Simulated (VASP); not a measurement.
# BN (wurtzite type) (P6_3mc) in VASP: single point with PBE

Aim: the single point of BN (wurtzite type) with PBE.

All numbers are computed with VASP 6.6.1; they aren't measurements. Logs are shortened: lines on timing, memory, paths and dates and some standing lists are left out, and cuts for length are marked.

### 1 The cell of the first run

Symmetry: P6_3mc, No. 186, hexagonal system. Conventional cell: a = 2.555 Å, b = 2.555 Å, c = 4.225 Å, α = 90.00°, β = 90.00°, γ = 120.00°. Within 2.1 Å of B (site symmetry 3m) lie 4 N at 1.57 to 1.58 Å. N (site symmetry 3m) has 4 B at 1.57 to 1.58 Å within 2.1 Å.

### 2 Single point, PBE (5.97 Å³/atom)

The input, INCAR:

```
SYSTEM = BN
ALGO = Normal ; EDIFF = 1E-6
ENCUT = 600 ; GGA = PE
GGA_COMPAT = .FALSE. ; ISIF = 2
ISMEAR = -1 ; LASPH = .TRUE.
LCHARG = .TRUE. ; LELF = .TRUE.
LREAL = .FALSE. ; LVHAR = .TRUE.
LWAVE = .FALSE. ; NBANDS = 16
NELM = 120 ; PREC = Accurate
SIGMA = 0.05
```

The input, KPOINTS:

```
k-points
0
G
  12 12 6
  0 0 0
```

The input, POSCAR:

```
BN
1.0
    2.5545681302      0.0000000000      0.0000000000
   -1.2772840651      2.2123208964      0.0000000000
    0.0000000000      0.0000000000      4.2246368355
B N
2 2
Direct
    0.3333333333      0.6666666667      0.0006889995
    0.6666666667      0.3333333333      0.5006889995
    0.3333333333      0.6666666667      0.3753110005
    0.6666666667      0.3333333333      0.8753110005
```

Potentials or basis: VASP PAW PBE potentials, release 64 (B, N).

Command:

```sh
$ cat potpaw_PBE.64/B/POTCAR potpaw_PBE.64/N/POTCAR > POTCAR
$ mpirun -np 1 vasp_std > vasp.out
```

OUTCAR:

```text
SYSTEM = BN
   EDIFF = 1E-6
   ENCUT = 600
   GGA = PE
   ISIF = 2
   ISMEAR = -1
   LASPH = .TRUE.
   LREAL = .FALSE.
   NELM = 120
   PREC = Accurate

 ion  position               nearest neighbor table
   1  0.333  0.667  0.001-   4 1.57   4 1.57   4 1.57   3 1.58
   2  0.667  0.333  0.501-   3 1.57   3 1.57   3 1.57   4 1.58
   3  0.333  0.667  0.375-   2 1.57   2 1.57   2 1.57   1 1.58
   4  0.667  0.333  0.875-   1 1.57   1 1.57   1 1.57   2 1.58

  LATTYP: Found a hexagonal cell.
 ALAT       =     2.5545681302
 C/A-ratio  =     1.6537577470

  Lattice vectors:

 A1 = (   2.5545681302,   0.0000000000,   0.0000000000)
 A2 = (  -1.2772840651,   2.2123208964,   0.0000000000)
 A3 = (   0.0000000000,   0.0000000000,   4.2246368355)

Analysis of symmetry for initial positions (statically):
=====================================================================
 Subroutine PRICEL returns:
 Original cell was already a primitive cell.

 Routine SETGRP: Setting up the symmetry group for a
 hexagonal supercell.

 Subroutine GETGRP returns: Found 12 space group operations
 (whereof  6 operations were pure point group operations)
 out of a pool of 24 trial point group operations.

The static configuration has the point symmetry C_3v.
 The point group associated with its full space group is C_6v.

Analysis of symmetry for dynamics (positions and initial velocities):
=====================================================================
 Subroutine PRICEL returns:
 Original cell was already a primitive cell.

 Routine SETGRP: Setting up the symmetry group for a
 hexagonal supercell.

 Subroutine GETGRP returns: Found 12 space group operations
 (whereof  6 operations were pure point group operations)
 out of a pool of 24 trial point group operations.

The dynamic configuration has the point symmetry C_3v.
 The point group associated with its full space group is C_6v.

 Subroutine INISYM returns: Found 12 space group operations
 (whereof  6 operations are pure point group operations),
 and found     1 'primitive' translations

----------------------------------------------------------------------------------------

                                     Primitive cell

  volume of cell :      23.8756

  direct lattice vectors                    reciprocal lattice vectors
     2.554568130  0.000000000  0.000000000     0.391455600  0.226006996  0.000000000
    -1.277284065  2.212320896  0.000000000     0.000000000  0.452013992  0.000000000
     0.000000000  0.000000000  4.224636836     0.000000000  0.000000000  0.236706737

  length of vectors
     2.554568130  2.554568130  4.224636836     0.452013992  0.452013992  0.236706737

  position of ions in fractional coordinates (direct lattice)
     0.333333333  0.666666667  0.000688999
     0.666666667  0.333333333  0.500688999
     0.333333333  0.666666667  0.375311000
     0.666666667  0.333333333  0.875311000

  ion indices of the primitive-cell ions
   primitive index   ion index
                 1           1
                 2           2
                 3           3
                 4           4

----------------------------------------------------------------------------------------

 KPOINTS: k-points

Automatic generation of k-mesh.
 Grid dimensions read from file:
 generate k-points for:   12   12    6

 Generating k-lattice:

  Cartesian coordinates                     Fractional coordinates (reciprocal lattice)
     0.032621300  0.018833916  0.000000000     0.083333333  0.000000000  0.000000000
     0.000000000  0.037667833  0.000000000     0.000000000  0.083333333  0.000000000
     0.000000000  0.000000000  0.039451123     0.000000000  0.000000000  0.166666667

  Length of vectors
     0.037667833  0.037667833  0.039451123

  Shift w.r.t. Gamma in fractional coordinates (k-lattice)
     0.000000000  0.000000000  0.000000000

 Subroutine IBZKPT returns following result:
 ===========================================

 Found     76 irreducible k-points:

 Following reciprocal coordinates:
            Coordinates               Weight
  0.000000  0.000000  0.000000      1.000000
  0.083333  0.000000  0.000000      6.000000
  0.166667  0.000000  0.000000      6.000000
  0.250000  0.000000  0.000000      6.000000
  0.333333  0.000000  0.000000      6.000000
  0.416667  0.000000  0.000000      6.000000
[... 16 lines left out ...]
  0.250000  0.000000  0.166667     12.000000
  0.333333  0.000000  0.166667     12.000000
 [... further k-points ...]
   k-points           NKPTS =     76   k-points in BZ     NKDIM =     76   number of bands    NBANDS=     16
   number of dos      NEDOS =    301   number of ions     NIONS =      4
   total plane-waves  NPLWV =  14400
   dimension x,y,z NGX =    20 NGY =   20 NGZ =   36
   dimension x,y,z NGXF=    40 NGYF=   40 NGZF=   72
   ions per type =               2   2
   NGX,Y,Z   is equivalent  to a cutoff of  13.02, 13.02, 14.17 a.u.
   NGXF,Y,Z  is equivalent  to a cutoff of  26.03, 26.03, 28.33 a.u.
 SYSTEM =  BN
   PREC   = accura    normal or accurate (medium, high low for compatibility)
   ISTART =      0    job   : 0-new  1-cont  2-samecut
   ICHARG =      2    charge: 1-file 2-atom 10-const
   ISPIN  =      1    spin polarized calculation?
   LNONCOLLINEAR =      F non collinear calculations
   LSORBIT =      F    spin-orbit coupling
   LASPH  =      T    aspherical Exc in radial PAW
   ENCUT  =  600.0 eV  44.10 Ry    6.64 a.u.   5.10  5.10  8.44*2*pi/ulx,y,z
   NELM   =    120;   NELMIN=  2; NELMDL= -5     # of ELM steps
   EDIFF  = 0.1E-05   stopping-criterion for ELM
   LREAL  =      F    real-space projection
   EDIFFG = 0.1E-04   stopping-criterion for IOM
   NSW    =      0    number of steps for IOM
   IBRION =     -1    ionic relax: 0-MD 1-quasi-New 2-CG
   NFREE  =      0    steps in history (QN), initial steepest desc. (CG)
   ISIF   =      2    stress and relaxation
   ISYM   =      2    0-nonsym 1-usesym 2-fastsym
   POTIM  = 0.5000    time-step for ionic-motion
   TEBEG  =    0.0;   TEEND  =   0.0 temperature during run
   PSTRESS=    0.0 pullay stress
   NELECT =      16.0000    total number of electrons
   NUPDOWN=      -1.0000    fix difference up-down
   EMIN   =  10.00;   EMAX   =-10.00  energy-range for DOS
   EFERMI =   0.00;   METHOD = LEGACY
   ISMEAR =    -1;   SIGMA  =   0.05  broadening in eV -4-tet -1-fermi 0-gaus
   EFERMI_NEDOS =   21; number of points for ismear=-14 and -15
   IALGO  =     38    algorithm
   IMIX   =      4    mixing-type and parameters
     AMIX     =   0.40;   BMIX     =  1.00
     AMIX_MAG =   1.60;   BMIX_MAG =  1.00
  volume/ion in A,a.u.               =       5.97        40.28
  Fermi-wavevector in a.u.,A,eV,Ry     =   1.432616  2.707252 27.924446  2.052389
  Thomas-Fermi vector in A             =   2.552224
   LORBIT       =      0    0 simple, 1 ext, 2 COOP (PROOUT), +10 PAW based schemes
   GGA     = PE    functional components
   LHFCALC =     F    Hartree Fock is set to
   AEXX    =    0.0000 exact exchange contribution
   IVDW    =     0    specifies the selected vdW correction
   LEPSILON=     F    determine dielectric tensor
   LRPA    =     F    only Hartree local field effects (RPA)
 non-spin polarized calculation
  energy-cutoff  :      600.00
  volume of cell :       23.88
 maximum number of plane-waves:       807
   NGX = 11   NGY = 11   NGZ = 17

 number of electron      16.0000003 magnetization

 Free energy of the ion-electron system (eV)
  ---------------------------------------------------
  ext. energy  EPLUGINS =         0.00000000
  ---------------------------------------------------
  free energy    TOTEN  =       -34.83991218 eV

  energy without entropy =      -34.83991218  energy(sigma->0) =      -34.83991218

 E-fermi :   8.3422     XC(G=0): -12.7613

 val. band max:        7.4278468002   @ k =   0.0000   0.0000   0.0000
 cond. band min:      12.6385723611   @ k =   0.3333   0.3333   0.0000
 fundamental gap:      5.2107255609
 Fermi energy:         8.3421642806

 k-point     1 :       0.0000    0.0000    0.0000
  band No.  band energies     occupation
      1     -12.8574      2.00000
      2      -8.7508      2.00000
      3      -3.3910      2.00000
      4       5.3251      2.00000
      5       5.3251      2.00000
      6       7.1664      2.00000
[... 8 lines left out ...]
     15      19.2518      0.00000
     16      23.5160      0.00000

 k-point     2 :       0.0833    0.0000    0.0000
  band No.  band energies     occupation
      1     -12.7076      2.00000
      2      -8.6362      2.00000
      3      -3.2423      2.00000
      4       4.6370      2.00000
      5       5.0456      2.00000
      6       6.8550      2.00000
[... 8 lines left out ...]
     15      19.6873      0.00000
     16      23.2927      0.00000

 k-point     3 :       0.1667    0.0000    0.0000
  band No.  band energies     occupation
      1     -12.2628      2.00000
      2      -8.3082      2.00000
      3      -2.8019      2.00000
      4       2.9847      2.00000
      5       4.3894      2.00000
      6       5.4483      2.00000
[... 8 lines left out ...]
     15      20.8202      0.00000
     16      22.6523      0.00000

 k-point     4 :       0.2500    0.0000    0.0000
  band No.  band energies     occupation
      1     -11.5405      2.00000
      2      -7.8293      2.00000
      3      -2.0910      2.00000
      4       1.0294      2.00000
      5       3.6541      2.00000
      6       3.6918      2.00000
[... 8 lines left out ...]
     15      22.2855      0.00000
     16      22.7204      0.00000
[... 324 lines left out ...]
 k-point    22 :       0.1667    0.0000    0.1667
  band No.  band energies     occupation
      1     -12.1011      2.00000
      2      -8.8274      2.00000
      3      -2.0207      2.00000
      4       3.1285      2.00000
      5       4.5196      2.00000
      6       5.0106      2.00000
[... 8 lines left out ...]
     15      20.5092      0.00000
     16      22.6175      0.00000

 k-point    23 :       0.2500    0.0000    0.1667
  band No.  band energies     occupation
      1     -11.3839      2.00000
      2      -8.2902      2.00000
      3      -1.4557      2.00000
      4       1.2477      2.00000
      5       3.2610      2.00000
      6       3.7917      2.00000
[... 8 lines left out ...]
     15      21.9540      0.00000
     16      22.7903      0.00000

 k-point    24 :       0.3333    0.0000    0.1667
  band No.  band energies     occupation
      1     -10.4362      2.00000
      2      -7.7148      2.00000
      3      -1.3136      2.00000
      4       0.1255      2.00000
      5       1.4962      2.00000
      6       3.1772      2.00000
[... 8 lines left out ...]
     15      23.3236      0.00000
     16      23.5730      0.00000

 [... further k-points ...]

------------------------ aborting loop because EDIFF is reached ----------------------------------------

  FORCE on cell =-STRESS in cart. coord.  units (eV):
  Direction    XX          YY          ZZ          XY          YZ          ZX
  --------------------------------------------------------------------------------------
  -------------------------------------------------------------------------------------
  Total       -0.0067927     -0.0067927     -0.0126810      0.0000000      0.0000000      0.0000000
  in kB       -0.4558234     -0.4558234     -0.8509622      0.0000000      0.0000000      0.0000000
  external PRESSURE =      -0.5875363 kB  Pullay stress =       0.0000000 kB

 VOLUME and BASIS-vectors are now :
 -----------------------------------------------------------------------------
  energy-cutoff  :      600.00
  volume of cell :       23.88
      direct lattice vectors                 reciprocal lattice vectors
     2.554568130  0.000000000  0.000000000     0.391455600  0.226006996  0.000000000
    -1.277284065  2.212320896  0.000000000     0.000000000  0.452013992  0.000000000
     0.000000000  0.000000000  4.224636836     0.000000000  0.000000000  0.236706737

 POSITION                                       TOTAL-FORCE (eV/Angst)
 -----------------------------------------------------------------------------------
     -0.00000      1.47488      0.00291        -0.000000      0.000000      0.002024
      1.27728      0.73744      2.11523         0.000000      0.000000      0.002024
     -0.00000      1.47488      1.58555         0.000000      0.000000     -0.002024
      1.27728      0.73744      3.69787        -0.000000     -0.000000     -0.002024
 -----------------------------------------------------------------------------------
    total drift:                               -0.000000     -0.000000     -0.000242

  FREE ENERGIE OF THE ION-ELECTRON SYSTEM (eV)
  ---------------------------------------------------
  free  energy   TOTEN  =       -34.8399121773 eV

  energy  without entropy=      -34.8399121772  energy(sigma->0) =      -34.83991218
```

It took 22 s on 1 thread of Intel Xeon 8481C, shared host; peak memory 0.15 GiB.

What came out:

| Quantity | Value |
| --- | --- |
| Free energy | -34.8399 eV |
| Pressure | -0.1 GPa |
| Band gap on the k mesh | 5.21 eV (least direct gap 8.24 eV) |

Forces on the atoms (eV/Å):
```
B    0.000  0.000  0.002
B    0.000  0.000  0.002
N    0.000  0.000 -0.002
N    0.000  0.000 -0.002
```

Levels at points of the mesh, in eV from the valence-band top:
```
           k point  band 5  band 6  band 7  band 8  band 9  band 10  band 11  band 12
(0.00, 0.00, 0.00)   -2.10   -0.26    0.00    0.00    8.33     8.33     8.55     9.41
(0.50, 0.00, 0.00)   -6.85   -4.93   -4.36   -2.09    6.68     7.94    10.56    11.39
(0.00, 0.00, 0.50)   -1.16   -1.16   -1.16   -1.16    9.40     9.40     9.87     9.87
(0.50, 0.00, 0.50)   -3.73   -3.73   -3.53   -3.53    6.56     6.56     9.97     9.97
```

A k mesh can miss the band edges.
